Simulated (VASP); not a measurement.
# InAs in VASP: a series of runs

The runs below take InAs through single point, with r2SCAN.

Program: VASP 6.6.1. These are calculated values, not measurements. Logs are shortened: lines on timing, memory, paths and dates and some standing lists are left out, and cuts for length are marked.

## Step 1: The cell of the first run

It takes space group F-43m (No. 216, cubic). Conventional cell: a = 6.036 Å, b = 6.036 Å, c = 6.036 Å, α = 90.00°, β = 90.00°, γ = 90.00°. Within 3.4 Å of In (site symmetry -43m) lie 4 As at 2.61 Å. Within 3.4 Å of As (site symmetry -43m) lie 4 In at 2.61 Å.

## Step 2: Single point, r2SCAN

POSCAR reads:

```
InAs
1.0
    0.0000000000      3.0180000000      3.0180000000
    3.0180000000      0.0000000000      3.0180000000
    3.0180000000      3.0180000000      0.0000000000
In As
1 1
Direct
    0.0000000000      0.0000000000      0.0000000000
    0.2500000000      0.2500000000      0.2500000000
```

INCAR.step1 reads:

```
  PREC = Accurate
  ENCUT = 520
  ISMEAR = 0
  SIGMA = 0.01
  LREAL = False
  LASPH = True
  NELM = 80
  NBANDS = 16
  GGA = PE
  ALGO = Normal
  EDIFF = 1E-4
  LWAVE = True
  LCHARG = False
```

INCAR.step2 reads:

```
  PREC = Accurate
  ENCUT = 520
  EDIFF = 1E-6
  ISMEAR = 0
  SIGMA = 0.01
  LREAL = False
  LASPH = True
  NELM = 80
  ALGO = Normal
  ISIF = 2
  LWAVE = False
  LCHARG = True
  METAGGA = R2SCAN
  LMIXTAU = True
  LELF = True
  LVHAR = True
  NBANDS = 16
  ISTART = 1
```

KPOINTS reads:

```
Automatic mesh
0
Gamma
  6 6 6
```

Potentials or basis: VASP PAW PBE potentials, release 64 (In_d, As).

Command:

```bash
cat potpaw_PBE.64/In_d/POTCAR potpaw_PBE.64/As/POTCAR > POTCAR
cp INCAR.step1 INCAR
mpirun -np 1 vasp_std > vasp.out
cp INCAR.step2 INCAR
mpirun -np 1 vasp_std > vasp.out
```

OUTCAR:

```text
PREC = Accurate
   ENCUT = 520
   EDIFF = 1E-6
   ISMEAR = 0
   LREAL = False
   LASPH = True
   NELM = 80
   ISIF = 2
   METAGGA = R2SCAN
   ISTART = 1

 ion  position               nearest neighbor table
   1  0.000  0.000  0.000-   2 2.61   2 2.61   2 2.61   2 2.61
   2  0.250  0.250  0.250-   1 2.61   1 2.61   1 2.61   1 2.61

  LATTYP: Found a face centered cubic cell.
 ALAT       =     6.0360000000

  Lattice vectors:

 A1 = (   0.0000000000,   3.0180000000,   3.0180000000)
 A2 = (   3.0180000000,   0.0000000000,   3.0180000000)
 A3 = (   3.0180000000,   3.0180000000,   0.0000000000)

Analysis of symmetry for initial positions (statically):
=====================================================================
 Subroutine PRICEL returns:
 Original cell was already a primitive cell.

 Routine SETGRP: Setting up the symmetry group for a
 face centered cubic supercell.

 Subroutine GETGRP returns: Found 24 space group operations
 (whereof 24 operations were pure point group operations)
 out of a pool of 48 trial point group operations.

The static configuration has the point symmetry T_d .

Analysis of symmetry for dynamics (positions and initial velocities):
=====================================================================
 Subroutine PRICEL returns:
 Original cell was already a primitive cell.

 Routine SETGRP: Setting up the symmetry group for a
 face centered cubic supercell.

 Subroutine GETGRP returns: Found 24 space group operations
 (whereof 24 operations were pure point group operations)
 out of a pool of 48 trial point group operations.

The dynamic configuration has the point symmetry T_d .

 Subroutine INISYM returns: Found 24 space group operations
 (whereof 24 operations are pure point group operations),
 and found     1 'primitive' translations

----------------------------------------------------------------------------------------

                                     Primitive cell

  volume of cell :      54.9778

  direct lattice vectors                    reciprocal lattice vectors
     0.000000000  3.018000000  3.018000000    -0.165672631  0.165672631  0.165672631
     3.018000000  0.000000000  3.018000000     0.165672631 -0.165672631  0.165672631
     3.018000000  3.018000000  0.000000000     0.165672631  0.165672631 -0.165672631

  length of vectors
     4.268096531  4.268096531  4.268096531     0.286953414  0.286953414  0.286953414

  position of ions in fractional coordinates (direct lattice)
     0.000000000  0.000000000  0.000000000
     0.250000000  0.250000000  0.250000000

  ion indices of the primitive-cell ions
   primitive index   ion index
                 1           1
                 2           2

----------------------------------------------------------------------------------------

 KPOINTS: Automatic mesh

Automatic generation of k-mesh.
 Grid dimensions read from file:
 generate k-points for:    6    6    6

 Generating k-lattice:

  Cartesian coordinates                     Fractional coordinates (reciprocal lattice)
    -0.027612105  0.027612105  0.027612105     0.166666667  0.000000000  0.000000000
     0.027612105 -0.027612105  0.027612105     0.000000000  0.166666667  0.000000000
     0.027612105  0.027612105 -0.027612105     0.000000000  0.000000000  0.166666667

  Length of vectors
     0.047825569  0.047825569  0.047825569

  Shift w.r.t. Gamma in fractional coordinates (k-lattice)
     0.000000000  0.000000000  0.000000000

 Subroutine IBZKPT returns following result:
 ===========================================

 Found     16 irreducible k-points:

 Following reciprocal coordinates:
            Coordinates               Weight
  0.000000  0.000000  0.000000      1.000000
  0.166667  0.000000  0.000000      8.000000
  0.333333  0.000000  0.000000      8.000000
  0.500000  0.000000  0.000000      4.000000
  0.166667  0.166667  0.000000      6.000000
  0.333333  0.166667  0.000000     24.000000
[... 8 lines left out ...]
 -0.333333  0.333333  0.166667     24.000000
 -0.333333  0.500000  0.166667     12.000000
   k-points           NKPTS =     16   k-points in BZ     NKDIM =     16   number of bands    NBANDS=     16
   number of dos      NEDOS =    301   number of ions     NIONS =      2
   total plane-waves  NPLWV =  32768
   dimension x,y,z NGX =    32 NGY =   32 NGZ =   32
   dimension x,y,z NGXF=    64 NGYF=   64 NGZF=   64
   ions per type =               1   1
   NGX,Y,Z   is equivalent  to a cutoff of  12.46, 12.46, 12.46 a.u.
   NGXF,Y,Z  is equivalent  to a cutoff of  24.93, 24.93, 24.93 a.u.
 SYSTEM =  unknown system
   PREC   = accura    normal or accurate (medium, high low for compatibility)
   ISTART =      1    job   : 0-new  1-cont  2-samecut
   ICHARG =      0    charge: 1-file 2-atom 10-const
   ISPIN  =      1    spin polarized calculation?
   LNONCOLLINEAR =      F non collinear calculations
   LSORBIT =      F    spin-orbit coupling
   LASPH  =      T    aspherical Exc in radial PAW
   ENCUT  =  520.0 eV  38.22 Ry    6.18 a.u.   7.94  7.94  7.94*2*pi/ulx,y,z
   NELM   =     80;   NELMIN=  2; NELMDL=  0     # of ELM steps
   EDIFF  = 0.1E-05   stopping-criterion for ELM
   LREAL  =      F    real-space projection
   EDIFFG = 0.1E-04   stopping-criterion for IOM
   NSW    =      0    number of steps for IOM
   IBRION =     -1    ionic relax: 0-MD 1-quasi-New 2-CG
   NFREE  =      0    steps in history (QN), initial steepest desc. (CG)
   ISIF   =      2    stress and relaxation
   ISYM   =      2    0-nonsym 1-usesym 2-fastsym
   POTIM  = 0.5000    time-step for ionic-motion
   TEBEG  =    0.0;   TEEND  =   0.0 temperature during run
   PSTRESS=    0.0 pullay stress
   NELECT =      18.0000    total number of electrons
   NUPDOWN=      -1.0000    fix difference up-down
   EMIN   =  10.00;   EMAX   =-10.00  energy-range for DOS
   EFERMI =   0.00;   METHOD = LEGACY
   ISMEAR =     0;   SIGMA  =   0.01  broadening in eV -4-tet -1-fermi 0-gaus
   EFERMI_NEDOS =   21; number of points for ismear=-14 and -15
   IALGO  =     38    algorithm
   IMIX   =      4    mixing-type and parameters
     AMIX     =   0.40;   BMIX     =  1.00
     AMIX_MAG =   1.60;   BMIX_MAG =  1.00
  volume/ion in A,a.u.               =      27.49       185.50
  Fermi-wavevector in a.u.,A,eV,Ry     =   1.128331  2.132236 17.321990  1.273130
  Thomas-Fermi vector in A             =   2.265020
   LORBIT       =      0    0 simple, 1 ext, 2 COOP (PROOUT), +10 PAW based schemes
   METAGGA = R2SCAN    functional components
   LHFCALC =     F    Hartree Fock is set to
   AEXX    =    0.0000 exact exchange contribution
   IVDW    =     0    specifies the selected vdW correction
   LEPSILON=     F    determine dielectric tensor
   LRPA    =     F    only Hartree local field effects (RPA)
 non-spin polarized calculation
 Gauss-broadening in eV      SIGMA  =   0.01
  energy-cutoff  :      520.00
  volume of cell :       54.98
 maximum number of plane-waves:      1492
   NGX = 15   NGY = 15   NGZ = 15

 number of electron      17.9999991 magnetization

 Free energy of the ion-electron system (eV)
  ---------------------------------------------------
  ext. energy  EPLUGINS =         0.00000000
  ---------------------------------------------------
  free energy    TOTEN  =       -38.03118565 eV

  energy without entropy =      -38.03118565  energy(sigma->0) =      -38.03118565

 E-fermi :   4.3987     XC(G=0):  -9.6799

 val. band max:        4.3360520943   @ k =   0.0000   0.0000   0.0000
 cond. band min:       4.6144051043   @ k =   0.0000   0.0000   0.0000
 fundamental gap:      0.2783530100
 Fermi energy:         4.3986636419

 k-point     1 :       0.0000    0.0000    0.0000
  band No.  band energies     occupation
      1     -10.5337      2.00000
      2     -10.5337      2.00000
      3     -10.5337      2.00000
      4     -10.3835      2.00000
      5     -10.3835      2.00000
      6      -8.0004      2.00000
[... 8 lines left out ...]
     15      14.5210      0.00000
     16      14.5210      0.00000

 k-point     2 :       0.1667    0.0000    0.0000
  band No.  band energies     occupation
      1     -10.5721      2.00000
      2     -10.5229      2.00000
      3     -10.5228      2.00000
      4     -10.3834      2.00000
      5     -10.3834      2.00000
      6      -7.6991      2.00000
[... 8 lines left out ...]
     15      13.4242      0.00000
     16      13.5061      0.00000

 k-point     3 :       0.3333    0.0000    0.0000
  band No.  band energies     occupation
      1     -10.6408      2.00000
      2     -10.5046      2.00000
      3     -10.5046      2.00000
      4     -10.3797      2.00000
      5     -10.3797      2.00000
      6      -6.9523      2.00000
[... 8 lines left out ...]
     15      13.9518      0.00000
     16      13.9518      0.00000

 k-point     4 :       0.5000    0.0000    0.0000
  band No.  band energies     occupation
      1     -10.6721      2.00000
      2     -10.4976      2.00000
      3     -10.4976      2.00000
      4     -10.3755      2.00000
      5     -10.3755      2.00000
      6      -6.4364      2.00000
[... 8 lines left out ...]
     15      15.7448      0.00000
     16      15.7448      0.00000

 k-point     5 :       0.1667    0.1667    0.0000
  band No.  band energies     occupation
      1     -10.5945      2.00000
      2     -10.5119      2.00000
      3     -10.5119      2.00000
      4     -10.3922      2.00000
      5     -10.3772      2.00000
      6      -7.6002      2.00000
[... 8 lines left out ...]
     15      14.4266      0.00000
     16      14.8331      0.00000

 k-point     6 :       0.3333    0.1667    0.0000
  band No.  band energies     occupation
      1     -10.6491      2.00000
      2     -10.4958      2.00000
      3     -10.4916      2.00000
      4     -10.3964      2.00000
      5     -10.3722      2.00000
      6      -6.9946      2.00000
[... 8 lines left out ...]
     15      15.0176      0.00000
     16      15.0349      0.00000

 k-point     7 :       0.5000    0.1667    0.0000
  band No.  band energies     occupation
      1     -10.6826      2.00000
      2     -10.4896      2.00000
      3     -10.4829      2.00000
      4     -10.3885      2.00000
      5     -10.3727      2.00000
      6      -6.3239      2.00000
[... 8 lines left out ...]
     15      15.4532      0.00000
     16      15.8444      0.00000

 k-point     8 :      -0.3333    0.1667    0.0000
  band No.  band energies     occupation
      1     -10.6703      2.00000
      2     -10.4920      2.00000
      3     -10.4904      2.00000
      4     -10.3827      2.00000
      5     -10.3797      2.00000
      6      -6.5059      2.00000
[... 8 lines left out ...]
     15      14.3414      0.00000
     16      15.7279      0.00000

 k-point     9 :      -0.1667    0.1667    0.0000
  band No.  band energies     occupation
      1     -10.6200      2.00000
      2     -10.5105      2.00000
      3     -10.5037      2.00000
      4     -10.3879      2.00000
      5     -10.3789      2.00000
      6      -7.2439      2.00000
[... 8 lines left out ...]
     15      14.0823      0.00000
     16      15.0817      0.00000

 k-point    10 :       0.3333    0.3333    0.0000
  band No.  band energies     occupation
      1     -10.6938      2.00000
      2     -10.4670      2.00000
      3     -10.4670      2.00000
      4     -10.4132      2.00000
      5     -10.3647      2.00000
      6      -6.5987      2.00000
[... 8 lines left out ...]
     15      15.6921      0.00000
     16      17.4195      0.00000

 k-point    11 :       0.5000    0.3333    0.0000
  band No.  band energies     occupation
      1     -10.7161      2.00000
      2     -10.4621      2.00000
      3     -10.4557      2.00000
      4     -10.4124      2.00000
      5     -10.3645      2.00000
      6      -6.0435      2.00000
[... 8 lines left out ...]
     15      16.2012      0.00000
     16      16.9815      0.00000

 k-point    12 :      -0.3333    0.3333    0.0000
  band No.  band energies     occupation
      1     -10.7018      2.00000
      2     -10.4768      2.00000
      3     -10.4654      2.00000
      4     -10.3959      2.00000
      5     -10.3757      2.00000
      6      -5.9921      2.00000
[... 8 lines left out ...]
     15      14.0917      0.00000
     16      17.8067      0.00000

 k-point    13 :       0.5000    0.5000    0.0000
  band No.  band energies     occupation
      1     -10.7363      2.00000
      2     -10.4438      2.00000
      3     -10.4438      2.00000
      4     -10.4247      2.00000
      5     -10.3584      2.00000
      6      -5.8624      2.00000
[... 8 lines left out ...]
     15      16.4106      0.00000
     16      17.2020      0.00000

 k-point    14 :       0.5000    0.3333    0.1667
  band No.  band energies     occupation
      1     -10.6872      2.00000
      2     -10.4836      2.00000
      3     -10.4708      2.00000
      4     -10.3999      2.00000
      5     -10.3711      2.00000
      6      -6.3878      2.00000
[... 8 lines left out ...]
     15      15.6325      0.00000
     16      17.0417      0.00000

 k-point    15 :      -0.3333    0.3333    0.1667
  band No.  band energies     occupation
      1     -10.7013      2.00000
      2     -10.4823      2.00000
      3     -10.4613      2.00000
      4     -10.3958      2.00000
      5     -10.3751      2.00000
      6      -5.9916      2.00000
[... 8 lines left out ...]
     15      15.8767      0.00000
     16      16.7929      0.00000

 k-point    16 :      -0.3333    0.5000    0.1667
  band No.  band energies     occupation
      1     -10.7188      2.00000
      2     -10.4681      2.00000
      3     -10.4489      2.00000
      4     -10.4082      2.00000
      5     -10.3686      2.00000
      6      -5.8214      2.00000
[... 8 lines left out ...]
     15      16.6292      0.00000
     16      16.9315      0.00000

------------------------ aborting loop because EDIFF is reached ----------------------------------------

  FORCE on cell =-STRESS in cart. coord.  units (eV):
  Direction    XX          YY          ZZ          XY          YZ          ZX
  --------------------------------------------------------------------------------------
  -------------------------------------------------------------------------------------
  Total        0.7680480      0.7680480      0.7680480      0.0000000      0.0000000      0.0000000
  in kB       22.3826379     22.3826379     22.3826379      0.0000000      0.0000000      0.0000000
  external PRESSURE =      22.3826379 kB  Pullay stress =       0.0000000 kB

 VOLUME and BASIS-vectors are now :
 -----------------------------------------------------------------------------
  energy-cutoff  :      520.00
  volume of cell :       54.98
      direct lattice vectors                 reciprocal lattice vectors
     0.000000000  3.018000000  3.018000000    -0.165672631  0.165672631  0.165672631
     3.018000000  0.000000000  3.018000000     0.165672631 -0.165672631  0.165672631
     3.018000000  3.018000000  0.000000000     0.165672631  0.165672631 -0.165672631

 POSITION                                       TOTAL-FORCE (eV/Angst)
 -----------------------------------------------------------------------------------
      0.00000      0.00000      0.00000         0.000000     -0.000000     -0.000000
      1.50900      1.50900      1.50900        -0.000000      0.000000      0.000000
 -----------------------------------------------------------------------------------
    total drift:                               -0.000004     -0.000004     -0.000004

  FREE ENERGIE OF THE ION-ELECTRON SYSTEM (eV)
  ---------------------------------------------------
  free  energy   TOTEN  =       -38.0311856541 eV

  energy  without entropy=      -38.0311856541  energy(sigma->0) =      -38.03118565
```

Wall time 23 s (1 thread of Intel Xeon 6975P-C (Granite Rapids), shared host); peak memory 0.19 GiB.

Results:

```yaml
Free_energy: -38.0312 eV
Pressure: 2.2 GPa
Band_gap_on_the_k_mesh: 0.28 eV
```

Caveat: the PAW data sets were made with another functional, which shifts forces and pressure a little; spin-orbit coupling is left out, which moves the levels of the heavy elements.

## Step 3: Single point, r2SCAN

Edit POSCAR of step 2 so:

```diff
@@ -9,2 +9,2 @@
     0.0000000000      0.0000000000      0.0000000000
-    0.2500000000      0.2500000000      0.2500000000
+    0.2466865474      0.2533134526      0.2466865474
```

INCAR.step1 reads:

```
SYSTEM = InAs
PREC     = Accurate       ! precision mode
ENCUT    = 520            ! plane-wave cutoff, eV
ISMEAR   = 0              ! smearing method
SIGMA    = 0.01           ! smearing width, eV
LREAL    = .False.        ! projectors in reciprocal space
LASPH    = .True.         ! aspherical terms in the spheres
NELM     = 80             ! most SCF steps
NBANDS   = 16             ! bands
GGA      = PE             ! functional
ALGO     = Normal         ! electronic algorithm
EDIFF    = 1E-4           ! SCF threshold, eV
LWAVE    = .True.         ! write WAVECAR
LCHARG   = .False.        ! write CHGCAR
```

INCAR.step2 reads:

```
SYSTEM = InAs
PREC     = Accurate       ! precision mode
ENCUT    = 520            ! plane-wave cutoff, eV
EDIFF    = 1E-6           ! SCF threshold, eV
ISMEAR   = 0              ! smearing method
SIGMA    = 0.01           ! smearing width, eV
LREAL    = .False.        ! projectors in reciprocal space
LASPH    = .True.         ! aspherical terms in the spheres
NELM     = 80             ! most SCF steps
ALGO     = Normal         ! electronic algorithm
ISIF     = 2              ! what is computed and relaxed
LWAVE    = .False.        ! write WAVECAR
LCHARG   = .True.         ! write CHGCAR
METAGGA  = R2SCAN         ! meta-GGA
LMIXTAU  = .True.       
LELF     = .True.         ! ELF
LVHAR    = .True.       
NBANDS   = 16             ! bands
ISTART   = 1
```

KPOINTS reads:

```
regular mesh
0
Gamma
  6 6 6
  0 0 0
```

Potentials or basis: VASP PAW PBE potentials, release 64 (In_d, As).

Command:

```bash
cat potpaw_PBE.64/In_d/POTCAR potpaw_PBE.64/As/POTCAR > POTCAR
cp INCAR.step1 INCAR
mpirun -np 1 vasp_std > vasp.out
cp INCAR.step2 INCAR
mpirun -np 1 vasp_std > vasp.out
```

Wall time 47 s (1 thread of Intel Xeon 6975P-C (Granite Rapids), shared host); peak memory 0.2 GiB.

It converged, with:

* Free energy: -38.0296 eV
* Pressure: 2.2 GPa
* Largest force: 0.163 eV/Å
* Band gap on the k mesh: 0.24 eV

Forces in eV/Å, atoms in the order of the input:
```
In   0.000 -0.163  0.000
As   0.000  0.163  0.000
```

Stress tensor (GPa, compression positive):
```
2.25 0.00 0.50
0.00 2.24 0.00
0.50 0.00 2.25
```

Levels at points of the mesh, in eV from the valence-band top:
```tsv
k point	band 6	band 7	band 8	band 9	band 10	band 11	band 12	band 13
(0.00, 0.00, 0.00)	-12.38	-0.08	-0.04	0.00	0.24	4.20	4.23	4.26
(0.50, 0.00, 0.00)	-10.82	-5.92	-1.10	-1.03	1.27	4.94	5.05	7.25
(0.00, 0.50, 0.00)	-10.80	-5.99	-1.10	-1.03	1.32	4.96	5.07	7.27
(0.50, 0.50, 0.00)	-10.24	-6.01	-2.45	-2.45	1.77	2.31	9.84	9.95
(0.50, 0.00, 0.50)	-10.24	-6.00	-2.47	-2.44	1.77	2.32	9.84	9.91
```

Caveat: the PAW data sets were made with another functional, which shifts forces and pressure a little; spin-orbit coupling is left out, which moves the levels of the heavy elements.
